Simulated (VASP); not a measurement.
Set up this calculation in VASP 6.6.1, as the native input.

| Property | Result |
| --- | --- |
| Task | single point |
| Functional | PBE |
| Potentials or basis | VASP PAW PBE potentials, release 64 (Ir, O) |
| Cutoff | 520 eV |
| k mesh | 10 × 10 × 1 |
| Occupations | gaussian, width 0.1 eV |
| Spin | no spin polarisation |
| Hubbard terms | Ir d U = 1.0 eV |
| Dipole correction | yes |
| Further INCAR settings | ALGO = Normal; EDIFF = 1e-06; NBANDS = 24; NELMDL = -8 |

The structure of Ir3O lies in POSCAR:

```
Ir3O
1.0
    2.7367600872      0.0000000000      0.0000000000
    0.0000000000      2.7367600872      0.0000000000
    0.0000000000      0.0000000000     19.1883373425
Ir O
3 1
Direct
    0.5000000000      0.5000000000      0.2084599582
    0.0000000000      0.0000000000      0.3045662601
    0.5000000000      0.5000000000      0.4006776202
    0.5000000000      0.5000000000      0.4913388865
```

The input as run:

INCAR

```
SYSTEM = Ir3O
ALGO = Normal
DIPOL = 0.5 0.5 0.351
EDIFF = 1E-6
ENCUT = 520
GGA = PE
GGA_COMPAT = .False.
IDIPOL = 3
ISIF = 2
ISMEAR = 0
LASPH = .True.
LCHARG = .False.
LDAU = .True.
LDAUJ = 0 0
LDAUL = 2 -1
LDAUPRINT = 1
LDAUTYPE = 2
LDAUU = 1 0
LDIPOL = .True.
LMAXMIX = 4
LREAL = .False.
LWAVE = .False.
NBANDS = 24
NELM = 200
NELMDL = -8
PREC = Accurate
SIGMA = 0.1
```

KPOINTS

```
k-points
0
Gamma
  10 10 1
  0 0 0
```

Potentials or basis: VASP PAW PBE potentials, release 64 (Ir, O).

Launch:

```bash
$ cat potpaw_PBE.64/Ir/POTCAR potpaw_PBE.64/O/POTCAR > POTCAR
$ mpirun -np 1 vasp_std > vasp.out
```

Results of the run:

```yaml
Largest_force: 0.847 eV/Å
Band_gap_on_the_k_mesh: zero (an odd number of electrons rules out a gap without spin polarisation)
```

Caveat: spin-orbit coupling is left out, which moves the levels of the heavy elements; U without spin polarisation on a metal has little footing.

Run time: 4.1 min on 1 thread of Intel Xeon 8481C, with other jobs on the host, peak memory 0.26 GiB.
